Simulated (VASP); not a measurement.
# Au (Im-3m) in VASP: notebook

The runs below take Au through single point, relaxation of cell and atoms, with PBE.

Everything below comes from runs of VASP 6.6.1. Logs are shortened: lines on timing, memory, paths and dates and some standing lists are left out, and cuts for length are marked.

**1. The cell of the first run**

It takes space group Im-3m (No. 229, cubic). The conventional cell has a = 3.303 Å, b = 3.303 Å, c = 3.303 Å, α = 90.00°, β = 90.00°, γ = 90.00°. Within 3.8 Å of Au (site symmetry m-3m) lie 14 Au at 2.86 to 3.30 Å.

This isn't the form of Au at room conditions, which is fcc.

**2. Single point, PBE, non-collinear spin, zero start, spin-orbit coupling**

Contents of INCAR:

```
SYSTEM = Au
ALGO = Normal
EDIFF = 1E-6
ENCUT = 500
GGA = PE
GGA_COMPAT = .FALSE.
ISIF = 2
ISMEAR = -1
LASPH = .TRUE.
LCHARG = .FALSE.
LMAXMIX = 4
LNONCOLLINEAR = .TRUE.
LORBIT = 11
LORBMOM = .TRUE.
LREAL = .FALSE.
LSORBIT = .TRUE.
LWAVE = .FALSE.
MAGMOM = 0 0 0
NBANDS = 22
NELM = 200
PREC = Accurate
SIGMA = 0.1
```

Contents of KPOINTS:

```
k-points
0
G
  13 13 13
  0 0 0
```

Contents of POSCAR:

```
Au
1.0
   -1.6513495561      1.6513495561      1.6513495561
    1.6513495561     -1.6513495561      1.6513495561
    1.6513495561      1.6513495561     -1.6513495561
Au
1
Direct
    0.0000000000      0.0000000000      0.0000000000
```

Potentials or basis: VASP PAW PBE potentials, release 64 (Au).

Started as:

```sh
cat potpaw_PBE.64/Au/POTCAR > POTCAR
mpirun -np 1 vasp_ncl > vasp.out
```

OUTCAR:

```text
SYSTEM = Au
   EDIFF = 1E-6
   ENCUT = 500
   GGA = PE
   ISIF = 2
   ISMEAR = -1
   LASPH = .TRUE.
   LNONCOLLINEAR = .TRUE.
   LORBIT = 11
   LREAL = .FALSE.
   LSORBIT = .TRUE.
   NELM = 200
   PREC = Accurate

 ion  position               nearest neighbor table
   1  0.000  0.000  0.000-

  LATTYP: Found a body centered cubic cell.
 ALAT       =     3.3026991122

  Lattice vectors:

 A1 = (  -1.6513495561,   1.6513495561,   1.6513495561)
 A2 = (   1.6513495561,  -1.6513495561,   1.6513495561)
 A3 = (   1.6513495561,   1.6513495561,  -1.6513495561)

Analysis of symmetry for initial positions (statically):
=====================================================================
 Subroutine PRICEL returns:
 Original cell was already a primitive cell.

 Routine SETGRP: Setting up the symmetry group for a
 body centered cubic supercell.

 Subroutine GETGRP returns: Found 48 space group operations
 (whereof 48 operations were pure point group operations)
 out of a pool of 48 trial point group operations.

The static configuration has the point symmetry O_h .

Analysis of symmetry for dynamics (positions and initial velocities):
=====================================================================
 Subroutine PRICEL returns:
 Original cell was already a primitive cell.

 Routine SETGRP: Setting up the symmetry group for a
 body centered cubic supercell.

 Subroutine GETGRP returns: Found 48 space group operations
 (whereof 48 operations were pure point group operations)
 out of a pool of 48 trial point group operations.

The dynamic configuration has the point symmetry O_h .

Analysis of structural, dynamic, and magnetic symmetry:
=====================================================================
 Subroutine PRICEL returns:
 Original cell was already a primitive cell.

 Routine SETGRP: Setting up the symmetry group for a
 body centered cubic supercell.

 Subroutine GETGRP returns: Found 48 space group operations
 (whereof 48 operations were pure point group operations)
 out of a pool of 48 trial point group operations.

The overall configuration has the point symmetry O_h .

 Subroutine INISYM returns: Found 48 space group operations
 (whereof 48 operations are pure point group operations),
 and found     1 'primitive' translations

----------------------------------------------------------------------------------------

                                     Primitive cell

  volume of cell :      18.0126

  direct lattice vectors                    reciprocal lattice vectors
    -1.651349556  1.651349556  1.651349556     0.000000000  0.302782653  0.302782653
     1.651349556 -1.651349556  1.651349556     0.302782653  0.000000000  0.302782653
     1.651349556  1.651349556 -1.651349556     0.302782653  0.302782653  0.000000000

  length of vectors
     2.860221332  2.860221332  2.860221332     0.428199335  0.428199335  0.428199335

  position of ions in fractional coordinates (direct lattice)
     0.000000000  0.000000000  0.000000000

  ion indices of the primitive-cell ions
   primitive index   ion index
                 1           1

----------------------------------------------------------------------------------------

 KPOINTS: k-points

Automatic generation of k-mesh.
 Grid dimensions read from file:
 generate k-points for:   13   13   13

 Generating k-lattice:

  Cartesian coordinates                     Fractional coordinates (reciprocal lattice)
     0.000000000  0.023290973  0.023290973     0.076923077  0.000000000  0.000000000
     0.023290973  0.000000000  0.023290973     0.000000000  0.076923077  0.000000000
     0.023290973  0.023290973  0.000000000     0.000000000  0.000000000  0.076923077

  Length of vectors
     0.032938410  0.032938410  0.032938410

  Shift w.r.t. Gamma in fractional coordinates (k-lattice)
     0.000000000  0.000000000  0.000000000

 Subroutine IBZKPT returns following result:
 ===========================================

 Found     84 irreducible k-points:

 Following reciprocal coordinates:
            Coordinates               Weight
  0.000000  0.000000  0.000000      1.000000
  0.076923  0.000000  0.000000     12.000000
  0.153846  0.000000  0.000000     12.000000
  0.230769  0.000000  0.000000     12.000000
  0.307692  0.000000  0.000000     12.000000
  0.384615  0.000000  0.000000     12.000000
[... 16 lines left out ...]
  0.153846  0.076923  0.076923     24.000000
  0.230769  0.076923  0.076923     24.000000
 [... further k-points ...]
   k-points           NKPTS =     84   k-points in BZ     NKDIM =     84   number of bands    NBANDS=     22
   number of dos      NEDOS =    301   number of ions     NIONS =      1
   total plane-waves  NPLWV =  13824
   dimension x,y,z NGX =    24 NGY =   24 NGZ =   24
   dimension x,y,z NGXF=    48 NGYF=   48 NGZF=   48
   ions per type =               1
   NGX,Y,Z   is equivalent  to a cutoff of  13.95, 13.95, 13.95 a.u.
   NGXF,Y,Z  is equivalent  to a cutoff of  27.90, 27.90, 27.90 a.u.
 SYSTEM =  Au
   PREC   = accura    normal or accurate (medium, high low for compatibility)
   ISTART =      0    job   : 0-new  1-cont  2-samecut
   ICHARG =      2    charge: 1-file 2-atom 10-const
   ISPIN  =      1    spin polarized calculation?
   LNONCOLLINEAR =      T non collinear calculations
   LSORBIT =      T    spin-orbit coupling
   LASPH  =      T    aspherical Exc in radial PAW
   ENCUT  =  500.0 eV  36.75 Ry    6.06 a.u.   5.21  5.21  5.21*2*pi/ulx,y,z
   NELM   =    200;   NELMIN=  2; NELMDL= -5     # of ELM steps
   EDIFF  = 0.1E-05   stopping-criterion for ELM
   LREAL  =      F    real-space projection
   EDIFFG = 0.1E-04   stopping-criterion for IOM
   NSW    =      0    number of steps for IOM
   IBRION =     -1    ionic relax: 0-MD 1-quasi-New 2-CG
   NFREE  =      0    steps in history (QN), initial steepest desc. (CG)
   ISIF   =      2    stress and relaxation
   ISYM   =      2    0-nonsym 1-usesym 2-fastsym
   POTIM  = 0.5000    time-step for ionic-motion
   TEBEG  =    0.0;   TEEND  =   0.0 temperature during run
   PSTRESS=    0.0 pullay stress
   NELECT =      11.0000    total number of electrons
   NUPDOWN=      -1.0000    fix difference up-down
   EMIN   =  10.00;   EMAX   =-10.00  energy-range for DOS
   EFERMI =   0.00;   METHOD = LEGACY
   ISMEAR =    -1;   SIGMA  =   0.10  broadening in eV -4-tet -1-fermi 0-gaus
   EFERMI_NEDOS =   21; number of points for ismear=-14 and -15
   IALGO  =     38    algorithm
   IMIX   =      4    mixing-type and parameters
     AMIX     =   0.40;   BMIX     =  1.00
     AMIX_MAG =   1.60;   BMIX_MAG =  1.00
  volume/ion in A,a.u.               =      18.01       121.56
  Fermi-wavevector in a.u.,A,eV,Ry     =   1.388929  2.624695 26.247323  1.929124
  Thomas-Fermi vector in A             =   2.513008
   LORBIT       =     11    0 simple, 1 ext, 2 COOP (PROOUT), +10 PAW based schemes
   GGA     = PE    functional components
   LHFCALC =     F    Hartree Fock is set to
   AEXX    =    0.0000 exact exchange contribution
   IVDW    =     0    specifies the selected vdW correction
   LEPSILON=     F    determine dielectric tensor
   LRPA    =     F    only Hartree local field effects (RPA)
  energy-cutoff  :      500.00
  volume of cell :       18.01
 maximum number of plane-waves:       944
 NGX is ok and might be reduce to    24

 number of electron      11.0000000 magnetization       0.0000000      0.0000000      0.0000000

 number of electron      10.9999999 magnetization      -0.0000000      0.0000000     -0.0000000

 number of electron      10.9999999 magnetization       0.0000000     -0.0000000      0.0000000

 Free energy of the ion-electron system (eV)
  ---------------------------------------------------
  ext. energy  EPLUGINS =         0.00000000
  ---------------------------------------------------
  free energy    TOTEN  =        -3.48725625 eV

  energy without entropy =       -3.47464860  energy(sigma->0) =       -3.48095243

 E-fermi :   8.5089     XC(G=0): -12.3973

 val. band max:        8.4391120362   @ k =  -0.4615   0.4615   0.0769
 cond. band min:       8.5199958692   @ k =  -0.3846   0.4615   0.0769
 fundamental gap:      0.0808838330
 Fermi energy:         8.5089020745

 k-point     1 :       0.0000    0.0000    0.0000
  band No.  band energies     occupation
      1      -0.6980      1.00000
      2      -0.6980      1.00000
      3       3.4021      1.00000
      4       3.4021      1.00000
      5       3.4021      1.00000
      6       3.4021      1.00000
[... 14 lines left out ...]
     21      33.0264      0.00000
     22      33.0264      0.00000

 k-point     2 :       0.0769    0.0000    0.0000
  band No.  band energies     occupation
      1      -0.4919      1.00000
      2      -0.4919      1.00000
      3       3.3888      1.00000
      4       3.3888      1.00000
      5       3.4523      1.00000
      6       3.4523      1.00000
[... 14 lines left out ...]
     21      30.8859      0.00000
     22      30.8859      0.00000

 k-point     3 :       0.1538    0.0000    0.0000
  band No.  band energies     occupation
      1       0.0935      1.00000
      2       0.0935      1.00000
      3       3.3316      1.00000
      4       3.3316      1.00000
      5       3.5446      1.00000
      6       3.5446      1.00000
[... 14 lines left out ...]
     21      29.2316      0.00000
     22      29.2316      0.00000
[... 476 lines left out ...]
 k-point    23 :       0.1538    0.0769    0.0769
  band No.  band energies     occupation
      1       1.2603      1.00000
      2       1.2603      1.00000
      3       3.1720      1.00000
      4       3.1720      1.00000
      5       3.4133      1.00000
      6       3.4133      1.00000
[... 14 lines left out ...]
     21      31.2052      0.00000
     22      31.2052      0.00000

 k-point    24 :       0.2308    0.0769    0.0769
  band No.  band energies     occupation
      1       1.9128      1.00000
      2       1.9128      1.00000
      3       3.0103      1.00000
      4       3.0103      1.00000
      5       3.7672      1.00000
      6       3.7672      1.00000
[... 14 lines left out ...]
     21      31.5292      0.00000
     22      31.5292      0.00000

 [... further k-points ...]

------------------------ aborting loop because EDIFF is reached ----------------------------------------

  FORCE on cell =-STRESS in cart. coord.  units (eV):
  Direction    XX          YY          ZZ          XY          YZ          ZX
  --------------------------------------------------------------------------------------
  -------------------------------------------------------------------------------------
  Total       -0.1067047     -0.1067047     -0.1067047      0.0000000      0.0000000     -0.0000000
  in kB       -9.4911141     -9.4911141     -9.4911141      0.0000000      0.0000000     -0.0000000
  external PRESSURE =      -9.4911141 kB  Pullay stress =       0.0000000 kB

 VOLUME and BASIS-vectors are now :
 -----------------------------------------------------------------------------
  energy-cutoff  :      500.00
  volume of cell :       18.01
      direct lattice vectors                 reciprocal lattice vectors
    -1.651349556  1.651349556  1.651349556     0.000000000  0.302782653  0.302782653
     1.651349556 -1.651349556  1.651349556     0.302782653  0.000000000  0.302782653
     1.651349556  1.651349556 -1.651349556     0.302782653  0.302782653  0.000000000

 POSITION                                       TOTAL-FORCE (eV/Angst)
 -----------------------------------------------------------------------------------
      0.00000      0.00000      0.00000        -0.000000      0.000000      0.000000
 -----------------------------------------------------------------------------------
    total drift:                                0.000000      0.000000      0.000000

  FREE ENERGIE OF THE ION-ELECTRON SYSTEM (eV)
  ---------------------------------------------------
  free  energy   TOTEN  =        -3.4872562496 eV

  energy  without entropy=       -3.4746486049  energy(sigma->0) =       -3.48095243

 orbital moment (x)

 # of ion     p       d       tot
 ----------------------------------------
  1         0.000  -0.000  -0.000
 ----------------------------------------
            0.000  -0.000  -0.000

 orbital moment (y)

 # of ion     p       d       tot
 ----------------------------------------
  1         0.000  -0.000  -0.000
 ----------------------------------------
            0.000  -0.000  -0.000

 orbital moment (z)

 # of ion     p       d       tot
 ----------------------------------------
  1         0.000   0.000   0.000
 ----------------------------------------
            0.000   0.000   0.000

 Spin-Orbit-Coupling matrix elements

 Ion:    1  E_soc:     -0.5699584
 l=   1
     0.0000000    -0.0240133    -0.0240133
    -0.0240133     0.0000000    -0.0240133
    -0.0240133    -0.0240133     0.0000000
 l=   2
     0.0000000    -0.0147546     0.0000000    -0.0147546    -0.0562251
    -0.0147546     0.0000000    -0.0421688    -0.0147546    -0.0140563
     0.0000000    -0.0421688     0.0000000    -0.0421688     0.0000000
    -0.0147546    -0.0147546    -0.0421688     0.0000000    -0.0140563
    -0.0562251    -0.0140563     0.0000000    -0.0140563     0.0000000
 l=   3
     0.0000000     0.0000000     0.0000000     0.0000000     0.0000000     0.0000000     0.0000000
     0.0000000     0.0000000     0.0000000     0.0000000     0.0000000     0.0000000     0.0000000
     0.0000000     0.0000000     0.0000000     0.0000000     0.0000000     0.0000000     0.0000000
     0.0000000     0.0000000     0.0000000     0.0000000     0.0000000     0.0000000     0.0000000
     0.0000000     0.0000000     0.0000000     0.0000000     0.0000000     0.0000000     0.0000000
     0.0000000     0.0000000     0.0000000     0.0000000     0.0000000     0.0000000     0.0000000
     0.0000000     0.0000000     0.0000000     0.0000000     0.0000000     0.0000000     0.0000000

 total charge

# of ion       s       p       d       tot
------------------------------------------
    1        0.533   0.328   8.735   9.596

 magnetization (x)

# of ion       s       p       d       tot
------------------------------------------
    1        0.000   0.000   0.000   0.000

 magnetization (y)

# of ion       s       p       d       tot
------------------------------------------
    1        0.000  -0.000   0.000   0.000

 magnetization (z)

# of ion       s       p       d       tot
------------------------------------------
    1        0.000  -0.000   0.000   0.000
```

It took 85 s on 1 thread of Intel Xeon (Emerald Rapids), shared host; peak memory 0.22 GiB.

Results:

| Quantity | Value |
| --- | --- |
| Free energy | -3.4873 eV |
| Pressure | -0.9 GPa |
| Net moment | 0.00 μB per cell |
| Valence electrons inside the program's atomic spheres | Au 9.60 |

Moments on the atoms (μB; x, y, z):
```
Au  0.00 0.00 0.00
```

**3. Relaxation of cell and atoms, PBE**

This run uses another cell than the first one, of 16.96 Å³/atom.

Contents of INCAR:

```
  PREC = Accurate
  ENCUT = 500
  EDIFF = 1E-7
  ISMEAR = -1
  SIGMA = 0.1
  LREAL = F
  LASPH = T
  NELM = 120
  ALGO = Normal
  ISIF = 3
  LWAVE = F
  LCHARG = F
  GGA = PE
  IBRION = 2
  NSW = 80
  EDIFFG = -0.01
  GGA_COMPAT = F
  NELMIN = 4
```

Contents of KPOINTS:

```
regular mesh
0
Gamma
  14 14 14
```

Contents of POSCAR:

```
Au
1.0
   -1.6184506165      1.6184506165      1.6184506165
    1.6184506165     -1.6184506165      1.6184506165
    1.6184506165      1.6184506165     -1.6184506165
Au
1
Direct
    0.0000000000      0.0000000000      0.0000000000
```

Potentials or basis: VASP PAW PBE potentials, release 64 (Au).

Started as:

```sh
cat potpaw_PBE.64/Au/POTCAR > POTCAR
mpirun -np 1 vasp_std > vasp.out
```

Wall time 26 s (1 thread of Intel Xeon 8481C, shared host); peak memory 0.15 GiB.

It converged, with:

```
Free energy                           : -3.2014 eV
Relaxed volume                        : 17.98 Å³/atom
Relaxed cell                          : a = 2.859 Å, b = 2.859 Å, c = 2.859 Å, α = 109.47°, β = 109.47°, γ = 109.47°
Space group after relaxing (to 0.1 Å) : Im-3m (No. 229)
Energy gained by relaxing             : 28.4 meV/atom
Ionic steps                           : 4
Pressure after relaxing               : 0.0 GPa
Band gap on the k mesh                : zero (an odd number of electrons rules out a gap without spin polarisation)
```

The path:
| step | energy change (eV) | largest force (eV/Å) | pressure (GPa) | volume (Å³) |
| --- | --- | --- | --- | --- |
| 1 | 0.0000 | 0.0000 | 9.51 | 16.96 |
| 2 | 0.0191 | 0.0000 | -8.75 | 19.55 |
| 3 | -0.0284 | 0.0000 | -0.16 | 18.00 |
| 4 | -0.0284 | 0.0000 | 0.00 | 17.98 |

Final structure:
```
Au
1.0
    -1.65042    1.65042    1.65042
     1.65042   -1.65042    1.65042
     1.65042    1.65042   -1.65042
Au
1
Direct
  0.00000 0.00000 0.00000
```

Levels at points of the mesh, in eV from the Fermi level:
| k point | band 1 | band 2 | band 3 | band 4 | band 5 | band 6 | band 7 | band 8 | band 9 |
| --- | --- | --- | --- | --- | --- | --- | --- | --- | --- |
| (0.00, 0.00, 0.00) | -9.36 | -4.65 | -4.65 | -4.65 | -2.88 | -2.88 | 16.44 | 16.44 | 16.44 |
| (0.50, 0.00, 0.00) | -6.84 | -5.65 | -3.02 | -2.70 | -1.48 | -0.46 | 3.20 | 12.29 | 13.49 |
| (0.50, 0.50, 0.50) | -6.43 | -6.43 | -1.83 | -1.83 | -1.83 | 6.19 | 6.19 | 6.19 | 9.04 |

Caveat: spin-orbit coupling is left out, which moves the levels of the heavy elements.

[end of part 1 of 2]

The gap in the log of VASP goes by the Fermi energy; the results here count the filled bands.